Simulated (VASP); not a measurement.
## Lu: relaxation of cell and atoms with LDA

Crystal: Lu.

```
Lu
1.0
     3.04026    0.00000    0.00000
     0.00000    3.04026    0.00000
     0.00000    0.00000    3.04026
Lu
1
Direct
  0.00000 0.00000 0.00000
```

This isn't the form of Lu at room conditions, which is hcp.

```yaml
Program: VASP 6.6.1
Task: relaxation of cell and atoms
Functional: LDA
Potentials_or_basis: VASP PAW PBE potentials, release 64 (Lu)
Cutoff: 600 eV
k_mesh: 14 × 14 × 14
Occupations: fermi-dirac, width 0.08 eV
Spin: no spin polarisation
Dipole_correction: no
Further_INCAR_settings: ALGO = Normal; EDIFF = 1e-07; IBRION = 2; EDIFFG = -0.005; NSW = 60; ISIF = 3
```

| Quantity | Value |
| --- | --- |
| Relaxed volume | 28.52 Å³/atom |
| Relaxed cell | a = 3.055 Å, b = 3.055 Å, c = 3.055 Å, α = 90.00°, β = 90.00°, γ = 90.00° |
| Space group after relaxing (to 0.1 Å) | Pm-3m (No. 221) |
| Energy gained by relaxing | 0.7 meV/atom |
| Ionic steps | 3 |
| Pressure after relaxing | 0.0 GPa |
| Band gap on the k mesh | zero (an odd number of electrons rules out a gap without spin polarisation) |

Step by step:
```csv
step,energy change (eV),largest force (eV/Å),pressure (GPa),volume (Å³)
1,0.0000,0.0000,0.49,28.10
2,-0.0007,0.0000,0.10,28.45
3,-0.0007,0.0000,0.00,28.52
```

Final structure:
```cif
data_structure
_symmetry_space_group_name_H-M 'P 1'
_symmetry_Int_Tables_number 1
_cell_length_a 3.0554
_cell_length_b 3.0554
_cell_length_c 3.0554
_cell_angle_alpha 90.000
_cell_angle_beta 90.000
_cell_angle_gamma 90.000
_cell_volume 28.52
loop_
_atom_site_label
_atom_site_type_symbol
_atom_site_fract_x
_atom_site_fract_y
_atom_site_fract_z
_atom_site_occupancy
Lu1 Lu 0.00000 0.00000 0.00000 1
```

Levels at points of the mesh, in eV from the Fermi level:
```
           k point  band 9  band 10  band 11  band 12  band 13  band 14  band 15  band 16
(0.00, 0.00, 0.00)   -5.17    -5.17    -5.17    -5.13    -0.63    -0.63     6.83     6.83
(0.50, 0.00, 0.00)   -5.15    -5.11    -5.11    -2.70     0.01     0.25     3.51     3.51
(0.50, 0.50, 0.00)   -5.18    -5.12    -5.10    -2.16    -0.10     4.12     4.12     4.24
(0.50, 0.50, 0.50)   -5.13    -5.13    -5.13    -0.65    -0.65    -0.65     6.53     9.06
```

It took 110 s on 1 thread of Intel Xeon 8481C, with other jobs on the host, peak memory 0.2 GiB.

Caveat: the PAW data sets were made with another functional, which shifts forces and pressure a little; spin-orbit coupling is left out, which moves the levels of the heavy elements.
